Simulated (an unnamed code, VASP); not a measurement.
# HfSi3O2: VASP beside the unnamed code

```
CELL_PARAMETERS angstrom
2.65500 -2.60700 0.00107
2.65500 2.60700 0.00107
-1.32860 0.00000 12.35708
ATOMIC_POSITIONS crystal
Hf 0.79609 0.79609 0.68406
Hf 0.20391 0.20391 0.31594
Si 0.25050 0.74950 0.50000
Si 0.74950 0.25050 0.50000
Si 0.85165 0.35037 0.90389
Si 0.35037 0.85165 0.90389
Si 0.14835 0.64963 0.09611
Si 0.64963 0.14835 0.09611
O 0.81542 0.31533 0.76123
O 0.31533 0.81542 0.76123
O 0.18458 0.68467 0.23877
O 0.68467 0.18458 0.23877
```

Change from the starting cell: the structure that the rattled cell fell into.

Alike in both runs: functional PBE; k mesh 8 × 8 × 4; occupations gaussian, width 0.1 eV; no spin polarisation.

The unnamed code relaxed the structure, and its values are those at the end. VASP's run is a single point on that final structure, the one shown.

```csv
,VASP,unnamed code
version,VASP 6.6.1,unnamed code
potentials or method,"VASP PAW PBE potentials, release 64 (Hf_pv, Si, O)","scalar-relativistic, plane waves, PAW"
plane-wave cutoff (eV),520,420
valence electrons in the cell,68,100
```

The unnamed code gave:

| Item | Value |
| --- | --- |
| gap on the k mesh at the Fermi level (eV) | none |
| pressure (GPa) | 0.0 |
| rms of the force components (eV/Å) | 0.002 |

Task: Estimate VASP's values.

Result: gap on the k mesh at the Fermi level (eV): none; pressure (GPa): -0.8; rms of the force components (eV/Å): 0.068.

A gap of «none» marks a metal or a gap that the smearing closes. VASP's potentials hold 68 valence electrons a cell and the unnamed code's 100, so a difference there can come from the potentials and not from the codes.

Spin-orbit coupling is off throughout.

Cost of the runs:

- unnamed code: 241 s of wall time on 1 thread of an Intel Xeon 6975P-C (Granite Rapids), started by `dft run input.yaml --threads 1 --pin off --max-ram 2560MiB --backend cpu --events-out ev --progress --plain --runs-dir out`.

Each time is that of a single run on a host shared with other jobs, which can slow it. The unnamed code's time covers its whole relaxation, of 7 steps. The unnamed code was a development build. These times show the scale of the cost.
